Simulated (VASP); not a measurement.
# FePb2O4 (Fd-3m) in VASP: a series of runs

Runs on FePb2O4. Level: PBE. Tasks: relaxation of cell and atoms.

All numbers are computed with VASP 6.6.1; they aren't measurements. Logs are shortened: lines on timing, memory, paths and dates and some standing lists are left out, and cuts for length are marked.

**1. The cell of the first run**

It takes space group Fd-3m (No. 227, cubic). Conventional cell: a = 9.410 Å, b = 9.410 Å, c = 9.410 Å, α = 90.00°, β = 90.00°, γ = 90.00°. Fe (site symmetry -43m) has 4 O at 2.17 Å within 2.9 Å. Pb (site symmetry -3m) has 6 O at 2.28 Å within 3.0 Å. Within 2.9 Å of O (site symmetry 3m) lie 1 Fe at 2.17 Å and 3 Pb at 2.28 Å.

**2. Relaxation of cell and atoms, PBE, collinear spin, ferromagnetic start**

Input file INCAR:

```
PREC = Accurate
ENCUT = 600
EDIFF = 1E-7
ISMEAR = 0
SIGMA = 0.15
LREAL = F
LASPH = T
NELM = 150
ALGO = Normal
ISIF = 3
LWAVE = F
LCHARG = F
ISPIN = 2
MAGMOM = 4 4 0 0 0 0 0 0 0 0 0 0 0 0
LORBIT = 11
LMAXMIX = 4
GGA = PE
IBRION = 2
NSW = 36
EDIFFG = -0.08
```

Input file KPOINTS:

```
Automatic mesh
0
Gamma
  2 2 2
```

Input file POSCAR:

```
FePb2O4
1.0
    0.0000000000      4.7050000000      4.7050000000
    4.7050000000      0.0000000000      4.7050000000
    4.7050000000      4.7050000000      0.0000000000
Fe Pb O
2 4 8
Direct
    0.5000000000      0.5000000000      0.5000000000
    0.7500000000      0.7500000000      0.7500000000
    0.1250000000      0.1250000000      0.6250000000
    0.1250000000      0.1250000000      0.1250000000
    0.1250000000      0.6250000000      0.1250000000
    0.6250000000      0.1250000000      0.1250000000
    0.8990000000      0.3670000000      0.3670000000
    0.3670000000      0.3670000000      0.8990000000
    0.3670000000      0.8990000000      0.3670000000
    0.3670000000      0.3670000000      0.3670000000
    0.8830000000      0.8830000000      0.3510000000
    0.8830000000      0.3510000000      0.8830000000
    0.3510000000      0.8830000000      0.8830000000
    0.8830000000      0.8830000000      0.8830000000
```

Potentials or basis: VASP PAW PBE potentials, release 64 (Fe, Pb_d, O).

On the command line:

```sh
cat potpaw_PBE.64/Fe/POTCAR potpaw_PBE.64/Pb_d/POTCAR potpaw_PBE.64/O/POTCAR > POTCAR
mpirun -np 1 vasp_std > vasp.out
```

OUTCAR:

```text
PREC = Accurate
   ENCUT = 600
   EDIFF = 1E-7
   ISMEAR = 0
   LREAL = F
   LASPH = T
   NELM = 150
   ISIF = 3
   ISPIN = 2
   LORBIT = 11
   GGA = PE
   IBRION = 2
   NSW = 36
   EDIFFG = -0.08

 ion  position               nearest neighbor table
   1  0.500  0.500  0.500-   7 2.17   8 2.17   9 2.17  10 2.17
   2  0.750  0.750  0.750-  11 2.17  12 2.17  13 2.17  14 2.17
   3  0.125  0.125  0.625-  10 2.28  14 2.28   7 2.28  12 2.28  13 2.28   9 2.28   4 3.33   4 3.33
                             5 3.33   6 3.33   5 3.33   6 3.33
   4  0.125  0.125  0.125-   7 2.28   9 2.28  12 2.28  13 2.28   8 2.28  11 2.28   3 3.33   5 3.33
                             6 3.33   3 3.33   5 3.33   6 3.33
   5  0.125  0.625  0.125-  10 2.28  14 2.28   7 2.28  11 2.28  13 2.28   8 2.28   4 3.33   3 3.33
                             3 3.33   4 3.33   6 3.33   6 3.33
   6  0.625  0.125  0.125-  10 2.28  14 2.28   8 2.28  11 2.28  12 2.28   9 2.28   4 3.33   3 3.33
                             5 3.33   3 3.33   4 3.33   5 3.33
   7  0.899  0.367  0.367-   1 2.17   4 2.28   3 2.28   5 2.28
   8  0.367  0.367  0.899-   1 2.17   4 2.28   5 2.28   6 2.28
   9  0.367  0.899  0.367-   1 2.17   4 2.28   3 2.28   6 2.28
  10  0.367  0.367  0.367-   1 2.17   3 2.28   5 2.28   6 2.28
  11  0.883  0.883  0.351-   2 2.17   4 2.28   5 2.28   6 2.28
  12  0.883  0.351  0.883-   2 2.17   4 2.28   3 2.28   6 2.28
  13  0.351  0.883  0.883-   2 2.17   4 2.28   3 2.28   5 2.28
  14  0.883  0.883  0.883-   2 2.17   3 2.28   5 2.28   6 2.28

  LATTYP: Found a face centered cubic cell.
 ALAT       =     9.4100000000

  Lattice vectors:

 A1 = (   0.0000000000,   4.7050000000,   4.7050000000)
 A2 = (   4.7050000000,   0.0000000000,   4.7050000000)
 A3 = (   4.7050000000,   4.7050000000,   0.0000000000)

Analysis of symmetry for initial positions (statically):
=====================================================================
 Subroutine PRICEL returns:
 Original cell was already a primitive cell.

 Routine SETGRP: Setting up the symmetry group for a
 face centered cubic supercell.

 Subroutine GETGRP returns: Found 48 space group operations
 (whereof 24 operations were pure point group operations)
 out of a pool of 48 trial point group operations.

The static configuration has the point symmetry T_d .
 The point group associated with its full space group is O_h .

Analysis of symmetry for dynamics (positions and initial velocities):
=====================================================================
 Subroutine PRICEL returns:
 Original cell was already a primitive cell.

 Routine SETGRP: Setting up the symmetry group for a
 face centered cubic supercell.

 Subroutine GETGRP returns: Found 48 space group operations
 (whereof 24 operations were pure point group operations)
 out of a pool of 48 trial point group operations.

The dynamic configuration has the point symmetry T_d .
 The point group associated with its full space group is O_h .

Analysis of structural, dynamic, and magnetic symmetry:
=====================================================================
 Subroutine PRICEL returns:
 Original cell was already a primitive cell.

 Routine SETGRP: Setting up the symmetry group for a
 face centered cubic supercell.

 Subroutine GETGRP returns: Found 48 space group operations
 (whereof 24 operations were pure point group operations)
 out of a pool of 48 trial point group operations.

The overall configuration has the point symmetry T_d .
 The point group associated with its full space group is O_h .

 Subroutine INISYM returns: Found 48 space group operations
 (whereof 24 operations are pure point group operations),
 and found     1 'primitive' translations

----------------------------------------------------------------------------------------

                                     Primitive cell

  volume of cell :     208.3094

  direct lattice vectors                    reciprocal lattice vectors
     0.000000000  4.705000000  4.705000000    -0.106269926  0.106269926  0.106269926
     4.705000000  0.000000000  4.705000000     0.106269926 -0.106269926  0.106269926
     4.705000000  4.705000000  0.000000000     0.106269926  0.106269926 -0.106269926

  length of vectors
[... 46 lines left out ...]
    -0.053134963  0.053134963  0.053134963     0.500000000  0.000000000  0.000000000
     0.053134963 -0.053134963  0.053134963     0.000000000  0.500000000  0.000000000
     0.053134963  0.053134963 -0.053134963     0.000000000  0.000000000  0.500000000

  Length of vectors
     0.092032455  0.092032455  0.092032455

  Shift w.r.t. Gamma in fractional coordinates (k-lattice)
     0.000000000  0.000000000  0.000000000

 Subroutine IBZKPT returns following result:
 ===========================================

 Found      3 irreducible k-points:

 Following reciprocal coordinates:
            Coordinates               Weight
  0.000000  0.000000  0.000000      1.000000
  0.500000  0.000000  0.000000      4.000000
  0.500000  0.500000  0.000000      3.000000
   k-points           NKPTS =      3   k-points in BZ     NKDIM =      3   number of bands    NBANDS=     76
   number of dos      NEDOS =    301   number of ions     NIONS =     14
   total plane-waves  NPLWV = 157464
   dimension x,y,z NGX =    54 NGY =   54 NGZ =   54
   dimension x,y,z NGXF=   108 NGYF=  108 NGZF=  108
   ions per type =               2   4   8
   NGX,Y,Z   is equivalent  to a cutoff of  13.49, 13.49, 13.49 a.u.
   NGXF,Y,Z  is equivalent  to a cutoff of  26.98, 26.98, 26.98 a.u.
 SYSTEM =  unknown system
   PREC   = accura    normal or accurate (medium, high low for compatibility)
   ISTART =      0    job   : 0-new  1-cont  2-samecut
   ICHARG =      2    charge: 1-file 2-atom 10-const
   ISPIN  =      2    spin polarized calculation?
   LNONCOLLINEAR =      F non collinear calculations
   LSORBIT =      F    spin-orbit coupling
   LASPH  =      T    aspherical Exc in radial PAW
   ENCUT  =  600.0 eV  44.10 Ry    6.64 a.u.  13.29 13.29 13.29*2*pi/ulx,y,z
   NELM   =    150;   NELMIN=  2; NELMDL= -5     # of ELM steps
   EDIFF  = 0.1E-06   stopping-criterion for ELM
   LREAL  =      F    real-space projection
   EDIFFG = -.8E-01   stopping-criterion for IOM
   NSW    =     36    number of steps for IOM
   IBRION =      2    ionic relax: 0-MD 1-quasi-New 2-CG
   NFREE  =      1    steps in history (QN), initial steepest desc. (CG)
   ISIF   =      3    stress and relaxation
   ISYM   =      2    0-nonsym 1-usesym 2-fastsym
   POTIM  = 0.5000    time-step for ionic-motion
   TEBEG  =    0.0;   TEEND  =   0.0 temperature during run
   PSTRESS=    0.0 pullay stress
   NELECT =     120.0000    total number of electrons
   NUPDOWN=      -1.0000    fix difference up-down
   EMIN   =  10.00;   EMAX   =-10.00  energy-range for DOS
   EFERMI =   0.00;   METHOD = LEGACY
   ISMEAR =     0;   SIGMA  =   0.15  broadening in eV -4-tet -1-fermi 0-gaus
   EFERMI_NEDOS =   21; number of points for ismear=-14 and -15
   IALGO  =     38    algorithm
   IMIX   =      4    mixing-type and parameters
     AMIX     =   0.40;   BMIX     =  1.00
     AMIX_MAG =   1.60;   BMIX_MAG =  1.00
  volume/ion in A,a.u.               =      14.88       100.41
  Fermi-wavevector in a.u.,A,eV,Ry     =   1.362173  2.574134 25.245820  1.855515
  Thomas-Fermi vector in A             =   2.488686
   LORBIT       =     11    0 simple, 1 ext, 2 COOP (PROOUT), +10 PAW based schemes
   GGA     = PE    functional components
   LHFCALC =     F    Hartree Fock is set to
   AEXX    =    0.0000 exact exchange contribution
   IVDW    =     0    specifies the selected vdW correction
   LEPSILON=     F    determine dielectric tensor
   LRPA    =     F    only Hartree local field effects (RPA)
 conjugate gradient relaxation of ions
 spin polarized calculation
 Gauss-broadening in eV      SIGMA  =   0.15
  energy-cutoff  :      600.00
  volume of cell :      208.31
 maximum number of plane-waves:      6982
 NGX is ok and might be reduce to    54

--------------------------------------- Ionic step        1  -------------------------------------------

 number of electron     120.0000008 magnetization       8.2237108

 Free energy of the ion-electron system (eV)
  ---------------------------------------------------
  ext. energy  EPLUGINS =         0.00000000
  ---------------------------------------------------
  free energy    TOTEN  =       -79.72177967 eV

  energy without entropy =      -79.57235004  energy(sigma->0) =      -79.64706485

------------------------ aborting loop because EDIFF is reached ----------------------------------------

  FORCE on cell =-STRESS in cart. coord.  units (eV):
  Direction    XX          YY          ZZ          XY          YZ          ZX
  --------------------------------------------------------------------------------------
  -------------------------------------------------------------------------------------
  Total       13.8954062     13.8954062     13.8954062      0.0000000      0.0000000      0.0000000
  in kB      106.8742184    106.8742184    106.8742184      0.0000000      0.0000000      0.0000000
  external PRESSURE =     106.8742184 kB  Pullay stress =       0.0000000 kB
[... 1105 lines left out ...]
--------------------------------------- Ionic step        5  -------------------------------------------

 number of electron     119.9999977 magnetization       6.8035607

 Free energy of the ion-electron system (eV)
  ---------------------------------------------------
  ext. energy  EPLUGINS =         0.00000000
  ---------------------------------------------------
  free energy    TOTEN  =       -84.03614847 eV

  energy without entropy =      -83.96476417  energy(sigma->0) =      -84.00045632

 E-fermi :   4.6668     XC(G=0): -10.2871

 val. band max:        4.6648830897   @ k =   0.5000   0.0000   0.0000
 cond. band min:       4.6894105313   @ k =   0.0000   0.0000   0.0000
 fundamental gap:      0.0245274416
 Fermi energy:         4.6668005481
[... 495 lines left out ...]
  FREE ENERGIE OF THE ION-ELECTRON SYSTEM (eV)
  ---------------------------------------------------
  free  energy   TOTEN  =       -84.0361484745 eV

  energy  without entropy=      -83.9647641660  energy(sigma->0) =      -84.00045632

 reached required accuracy - stopping structural energy minimisation

 total charge

# of ion       s       p       d       tot
------------------------------------------
    1        0.477   0.676   6.101   7.253
    2        0.477   0.676   6.101   7.253
    3        1.449   0.491   9.869  11.809
    4        1.449   0.491   9.869  11.809
    5        1.449   0.491   9.869  11.809
    6        1.449   0.491   9.869  11.809
    7        1.582   3.340   0.000   4.922
    8        1.582   3.340   0.000   4.922
    9        1.582   3.340   0.000   4.922
   10        1.582   3.340   0.000   4.922
   11        1.582   3.340   0.000   4.922
   12        1.582   3.340   0.000   4.922
   13        1.582   3.340   0.000   4.922
   14        1.582   3.340   0.000   4.922
--------------------------------------------------
tot         19.407  30.033  51.678 101.119

 magnetization (x)

# of ion       s       p       d       tot
------------------------------------------
    1        0.011   0.043   2.808   2.862
    2        0.011   0.043   2.808   2.862
    3       -0.023   0.027   0.005   0.009
    4       -0.023   0.027   0.005   0.009
    5       -0.023   0.027   0.005   0.009
    6       -0.023   0.027   0.005   0.009
    7        0.005   0.064   0.000   0.068
    8        0.005   0.064   0.000   0.068
    9        0.005   0.064   0.000   0.068
   10        0.005   0.064   0.000   0.068
   11        0.005   0.064   0.000   0.068
   12        0.005   0.064   0.000   0.068
   13        0.005   0.064   0.000   0.068
   14        0.005   0.064   0.000   0.068
--------------------------------------------------
tot         -0.031   0.704   5.636   6.309
```

It took 37 min on 1 thread of Intel Xeon 8259CL, shared host; peak memory 0.59 GiB.

Results:

* Free energy: -84.0361 eV
* Relaxed volume: 15.76 Å³/atom
* Relaxed cell: a = 6.782 Å, b = 6.782 Å, c = 6.782 Å, α = 60.00°, β = 60.00°, γ = 60.00°
* Space group after relaxing (to 0.1 Å): Fd-3m (No. 227)
* Energy gained by relaxing: 308.2 meV/atom
* Ionic steps: 5
* Pressure after relaxing: 0.1 GPa
* Largest force after relaxing: 0.025 eV/Å
* Net moment: 6.80 μB per cell
* Site moments: Fe +2.86; Pb +0.01; O +0.07 μB
* Valence electrons inside the program's atomic spheres: Fe 7.25; Pb 11.81; O 4.92

Forces in eV/Å, atoms in the order of the input:
```
Fe   0.000  0.000  0.000
Fe   0.000  0.000  0.000
Pb   0.000  0.000  0.000
Pb   0.000  0.000  0.000
Pb   0.000  0.000  0.000
Pb   0.000  0.000  0.000
O    0.014 -0.014 -0.014
O   -0.014 -0.014  0.014
O   -0.014  0.014 -0.014
O    0.014  0.014  0.014
O    0.014  0.014 -0.014
O    0.014 -0.014  0.014
O   -0.014  0.014  0.014
O   -0.014 -0.014 -0.014
```

The path:
```csv
step,energy change (eV),largest force (eV/Å),pressure (GPa),volume (Å³)
1,0.0000,2.3201,10.69,208.31
2,-1.8918,1.5136,-6.69,239.69
3,-1.8913,1.5316,-6.43,238.92
4,-3.5389,1.1345,-5.11,231.05
5,-4.3144,0.0250,0.12,220.59
```

Final structure:
```
CELL_PARAMETERS angstrom
0.00000 4.79570 4.79570
4.79570 0.00000 4.79570
4.79570 4.79570 0.00000
ATOMIC_POSITIONS crystal
Fe 0.50000 0.50000 0.50000
Fe 0.75000 0.75000 0.75000
Pb 0.12500 0.12500 0.62500
Pb 0.12500 0.12500 0.12500
Pb 0.12500 0.62500 0.12500
Pb 0.62500 0.12500 0.12500
O 0.82677 0.39108 0.39108
O 0.39108 0.39108 0.82677
O 0.39108 0.82677 0.39108
O 0.39108 0.39108 0.39108
O 0.85892 0.85892 0.42323
O 0.85892 0.42323 0.85892
O 0.42323 0.85892 0.85892
O 0.85892 0.85892 0.85892
```

Caveat: the k points lie up to 0.57 Å⁻¹ apart in the final cell; spin-orbit coupling is left out, which moves the levels of the heavy elements; semilocal functionals often make such compounds metallic where correlation or magnetic order opens a gap, which also shifts bond lengths; the run started ferromagnetic, and an antiferromagnetic order may lie lower in energy.

**3. Relaxation of cell and atoms, PBE, collinear spin, ferromagnetic start**

This run uses another cell than the first one, of 15.63 Å³/atom.

Input file INCAR:

```
SYSTEM = FePb2O4
PREC     = Accurate       ! precision mode
ENCUT    = 600            ! plane-wave cutoff, eV
EDIFF    = 1E-7           ! SCF threshold, eV
ISMEAR   = 0              ! smearing method
SIGMA    = 0.1            ! smearing width, eV
LREAL    = .FALSE.        ! projectors in reciprocal space
LASPH    = .TRUE.         ! aspherical terms in the spheres
NELM     = 150            ! most SCF steps
ALGO     = Normal         ! electronic algorithm
ISIF     = 3              ! what is computed and relaxed
LWAVE    = .FALSE.        ! write WAVECAR
LCHARG   = .FALSE.        ! write CHGCAR
ISPIN    = 2              ! spin polarisation
MAGMOM   = 3.24 3.24 0 0 0 0 0 0 0 0 0 0 0 0 ! initial moments
LORBIT   = 11             ! projections on sites
LMAXMIX  = 4              ! l up to which the mixer works
GGA      = PE             ! functional
IBRION   = 2              ! ionic algorithm
NSW      = 100            ! ionic steps
EDIFFG   = -0.01          ! ionic threshold
KPAR     = 4
```

Input file KPOINTS:

```
Automatic mesh
0
G
  6 6 6
  0 0 0
```

Input file POSCAR:

```
FePb2O4
1.0
    0.0000000000      4.7825195925      4.7825195925
    4.7825195925      0.0000000000      4.7825195925
    4.7825195925      4.7825195925      0.0000000000
Fe Pb O
2 4 8
Direct
    0.0000000000      0.0000000000      0.0000000000
    0.2500000000      0.2500000000      0.2500000000
    0.6250000000      0.6250000000      0.1250000000
    0.6250000000      0.6250000000      0.6250000000
    0.6250000000      0.1250000000      0.6250000000
    0.1250000000      0.6250000000      0.6250000000
    0.3330189442      0.8889936853      0.8889936853
    0.8889936853      0.8889936853      0.3330189442
    0.8889936853      0.3330189442      0.8889936853
    0.8889936853      0.8889936853      0.8889936853
    0.3610063147      0.3610063147      0.9169810558
    0.3610063147      0.9169810558      0.3610063147
    0.9169810558      0.3610063147      0.3610063147
    0.3610063147      0.3610063147      0.3610063147
```

Potentials or basis: VASP PAW PBE potentials, release 64 (Fe, Pb_d, O).

On the command line:

```sh
cat potpaw_PBE.64/Fe/POTCAR potpaw_PBE.64/Pb_d/POTCAR potpaw_PBE.64/O/POTCAR > POTCAR
mpirun -np 4 vasp_std > vasp.out
```

Wall time 13 min (4 MPI ranks of Intel Xeon 6975P-C (Granite Rapids), shared host); peak memory 0.88 GiB.

The run converged. Its results:

| Quantity | Value |
| --- | --- |
| Free energy | -83.9981 eV |
| Relaxed volume | 15.75 Å³/atom |
| Relaxed cell | a = 6.781 Å, b = 6.781 Å, c = 6.781 Å, α = 60.00°, β = 60.00°, γ = 60.00° |
| Space group after relaxing (to 0.1 Å) | Fd-3m (No. 227) |
| Energy gained by relaxing | 1.0 meV/atom |
| Ionic steps | 5 |
| Pressure after relaxing | 0.0 GPa |
| Largest force after relaxing | 0.008 eV/Å |
| Band gap on the k mesh | zero (filled and empty bands overlap) |
| Net moment | 8.00 μB per cell |
| Site moments | Fe +3.30; Pb +0.03; O +0.08 μB |
| Valence electrons inside the program's atomic spheres | Fe 7.04; Pb 11.82; O 4.92 |

Forces on the atoms (eV/Å):
```
Fe   0.000  0.000  0.000
Fe   0.000  0.000  0.000
Pb   0.000  0.000  0.000
Pb   0.000  0.000  0.000
Pb   0.000  0.000  0.000
Pb   0.000  0.000  0.000
O    0.004 -0.004 -0.004
O   -0.004 -0.004  0.004
O   -0.004  0.004 -0.004
O    0.004  0.004  0.004
O    0.004  0.004 -0.004
O    0.004 -0.004  0.004
O   -0.004  0.004  0.004
O   -0.004 -0.004 -0.004
```

Step by step:
```csv
step,energy change (eV),largest force (eV/Å),pressure (GPa),volume (Å³)
1,0.0000,0.1558,1.14,218.78
2,-0.0090,0.0152,-0.76,222.31
3,-0.0116,0.0598,-0.17,221.16
4,-0.0129,0.0300,-0.09,220.87
5,-0.0133,0.0075,0.02,220.50
```

Final structure:
```xyz
14
Lattice="0.0000 4.7950 4.7950 4.7950 0.0000 4.7950 4.7950 4.7950 0.0000" Properties=species:S:1:pos:R:3 pbc="T T T"
Fe    0.0000    0.0000    0.0000
Fe    2.3975    2.3975    2.3975
Pb    3.5963    3.5963    5.9938
Pb    5.9938    5.9938    5.9938
Pb    3.5963    5.9938    3.5963
Pb    5.9938    3.5963    3.5963
O     8.5185    5.8666    5.8666
O     5.8666    5.8666    8.5185
O     5.8666    8.5185    5.8666
O     8.5185    8.5185    8.5185
O     6.1210    6.1210    3.4691
O     6.1210    3.4691    6.1210
O     3.4691    6.1210    6.1210
O     3.4691    3.4691    3.4691
```

Levels at points of the mesh, in eV from the Fermi level:
Spin up:
| k point | band 63 | band 64 | band 65 | band 66 | band 67 | band 68 |
| --- | --- | --- | --- | --- | --- | --- |
| (0.00, 0.00, 0.00) | -0.51 | -0.15 | -0.15 | -0.15 | 0.06 | 2.65 |
| (0.50, 0.00, 0.00) | -0.46 | -0.14 | -0.14 | 0.55 | 2.23 | 3.16 |
| (0.50, 0.50, 0.00) | 0.25 | 0.25 | 0.28 | 0.28 | 2.30 | 2.30 |
Spin down:
| k point | band 52 | band 53 | band 54 | band 55 | band 56 | band 57 | band 58 | band 59 | band 60 | band 61 |
| --- | --- | --- | --- | --- | --- | --- | --- | --- | --- | --- |
| (0.00, 0.00, 0.00) | -1.57 | -1.57 | -1.37 | -1.37 | -1.37 | 0.40 | 0.55 | 0.55 | 1.25 | 1.25 |
| (0.50, 0.00, 0.00) | -2.08 | -1.82 | -0.99 | -0.90 | -0.90 | 0.12 | 1.03 | 1.03 | 1.24 | 1.24 |
| (0.50, 0.50, 0.00) | -2.05 | -1.85 | -1.85 | -0.55 | -0.55 | 0.72 | 0.72 | 1.11 | 1.11 | 1.75 |

Caveat: spin-orbit coupling is left out, which moves the levels of the heavy elements; semilocal functionals often make such compounds metallic where correlation or magnetic order opens a gap, which also shifts bond lengths; the run started ferromagnetic, and an antiferromagnetic order may lie lower in energy.

The gap in the log of VASP goes by the Fermi energy; the results here count the filled bands.